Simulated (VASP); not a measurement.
Crystal: TaH.

```xyz
2
Lattice="0.0000 2.1598 2.1598 2.1598 0.0000 2.1598 2.1598 2.1598 0.0000" Properties=species:S:1:pos:R:3 pbc="T T T"
Ta    0.0000    0.0000    0.0000
H     2.1598    2.1598    2.1598
```

Base run:

```yaml
Program: VASP 6.6.1
Functional: PBE
Potentials_or_basis: VASP PAW PBE potentials, release 64 (Ta_pv, H)
Cutoff: 500 eV
k_mesh: 18 × 18 × 18
Occupations: gaussian, width 0.1 eV
Spin: no spin polarisation
```

Its results: band gap on the k mesh zero (bands 6 and 7 overlap by 2.04 eV); pressure 0.1 GPa.

The run is repeated on the same cell with these changes: functional from PBE to r2SCAN; cutoff from 500 eV to 550 eV. What comes out?

Band gap on the k mesh zero (bands 6 and 7 overlap by 1.81 eV); pressure -2.7 GPa.

Caveats: spin-orbit coupling is left out, which moves the levels of the heavy elements; the PAW data sets were made with another functional, which shifts forces and pressure a little (at least some runs).

Wall times with 2 atoms in the input: PBE single point, 21 s on one MPI rank of Intel Xeon 8481C; r2SCAN single point, 92 s on one MPI rank of Intel Xeon (Emerald Rapids). Each time covers all that its run computed. The hosts were shared with other jobs, which can slow a run.
